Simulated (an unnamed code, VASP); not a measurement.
## Nb3Sn: VASP beside the unnamed code

The input INCAR:

```
ALGO = Normal ; EDIFF = 1E-7
EDIFFG = -0.01 ; ENCUT = 600
GGA = PS ; IBRION = 2
ISIF = 3 ; ISMEAR = -1
LASPH = T ; LCHARG = F
LREAL = F ; LWAVE = F
NELM = 60 ; NSW = 80
PREC = Accurate ; SIGMA = 0.1
```

KPOINTS

```
k-points
0
Gamma
  6 6 6
```

The input POSCAR:

```
Nb3Sn
1.0
    5.2821000000      0.0000000000      0.0000000000
    0.0000000000      5.2821000000      0.0000000000
    0.0000000000      0.0000000000      5.2821000000
Nb Sn
6 2
Direct
    0.2500000000      0.0000000000      0.5000000000
    0.5000000000      0.7500000000      0.0000000000
    0.7500000000      0.0000000000      0.5000000000
    0.5000000000      0.2500000000      0.0000000000
    0.0000000000      0.5000000000      0.7500000000
    0.0000000000      0.5000000000      0.2500000000
    0.0000000000      0.0000000000      0.0000000000
    0.5000000000      0.5000000000      0.5000000000
```

Input for the unnamed code:

```yaml
crystal:
  lattice:
    - [5.2821, 0.0, 0.0]
    - [0.0, 5.2821, 0.0]
    - [0.0, 0.0, 5.2821]
  atoms:
    - { symbol: Nb, position: [0.25, 0.0, 0.5] }
    - { symbol: Nb, position: [0.5, 0.75, 0.0] }
    - { symbol: Nb, position: [0.75, 0.0, 0.5] }
    - { symbol: Nb, position: [0.5, 0.25, 0.0] }
    - { symbol: Nb, position: [0.0, 0.5, 0.75] }
    - { symbol: Nb, position: [0.0, 0.5, 0.25] }
    - { symbol: Sn, position: [0.0, 0.0, 0.0] }
    - { symbol: Sn, position: [0.5, 0.5, 0.5] }
  symmetry: { tolerance: 0.0003 }
hamiltonian:
  xc: pbesol
  pseudopotentials: { kind: paw, paw: { folder: soft_1 } }
basis:
  ecutwfc: 420
magnetization:
  spin_polarized: false
scf:
  occupations: { method: fermi_dirac, width: 0.1 }
kpoints:
  mp_grid: { grid: [6, 6, 6], shift: [0, 0, 0] }
output:
  forces: true
  stress: true
  eigenvalues: true
relax:
  max_steps: 60
  cell: {}
```

Alike in both runs: task relaxation of cell and atoms; functional PBEsol; k mesh 6 × 6 × 6; occupations fermi-dirac, width 0.1 eV; no spin polarisation.

```csv
,VASP,unnamed code
version,VASP 6.6.1,unnamed code
potentials or method,"VASP PAW PBE potentials, release 64 (Nb_sv, Sn_d)",PAW plane waves
plane-wave cutoff (eV),600,420
valence electrons in the cell,106,106
```

|  | VASP | unnamed code | unnamed code less VASP |
| --- | --- | --- | --- |
| gap on the k mesh at the Fermi level, each at its own relaxed structure (eV) | none | none | - |
| relaxed volume (Å³/atom) | 18.17 | 18.18 | +0.012 |
| relaxed length of the cell vector where the two differ most in proportion (Å) | 5.257 | 5.259 | +0.0011 |

VASP's potentials were made for PBE, not for PBEsol, and the unnamed code warns of the same on its side. A gap of «none» marks a metal or a gap that the smearing closes.

Cost of the runs:

- unnamed code: 25 s of wall time on 2 threads of an Arm Neoverse V2, started by `dft run input.yaml --threads 2 --pin off --max-ram 5632MiB --backend cpu --events-out ev --progress --plain --runs-dir out`.

Each run was timed once on a shared host, so it is rough. The unnamed code's time covers its whole relaxation, of 5 steps. The unnamed code was a development build.
